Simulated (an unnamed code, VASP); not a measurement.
AlN: VASP beside the unnamed code

```
Al N
1.0
     3.14492    0.00000    0.00000
    -1.57246    2.72358    0.00000
     0.00000    0.00000    4.95127
Al N
2 2
Direct
  0.33333 0.66667 0.99852
  0.66667 0.33333 0.49852
  0.33333 0.66667 0.38348
  0.66667 0.33333 0.88348
```

Change from the starting cell: strained cell.

Alike in both runs: task relaxation of the atoms; functional PBEsol; k mesh 9 × 9 × 4; occupations gaussian, width 0.02 eV; no spin polarisation.

|  | VASP | unnamed code |
| --- | --- | --- |
| version | VASP 6.6.1 | unnamed code |
| potentials or method | VASP PAW PBE potentials, release 64 (Al, N) | scalar-relativistic, plane waves, PAW |
| plane-wave cutoff (eV) | 520 | 600 |
| valence electrons in the cell | 16 | 16 |

```tsv
	VASP	unnamed code	unnamed code less VASP
gap on the k mesh at the Fermi level, each at its own relaxed structure (eV)	3.91	3.89	-0.013
```

VASP's potentials were made for PBE, not for PBEsol. The unnamed code's warnings: stress scf threshold loose.

Cost of the runs:

|  | VASP | unnamed code |
| --- | --- | --- |
| wall time | not given | 3.3 s |
| run on | 1 core | 4 threads |
| processor | Intel Xeon 8259CL | Intel Xeon Platinum 8259CL (Skylake/Cascade Lake) |
| launch command | `mpirun -np 1 vasp_std > vasp.out` | `dft run input.yaml --threads 4 --pin off --max-ram 10240MiB --backend cpu --events-out ev --progress --plain --runs-dir out` |

Each time is that of a single run on a host shared with other jobs, which can slow it. The unnamed code's time covers its whole relaxation, of 3 steps. The unnamed code was a development build. These times show the scale of the cost.
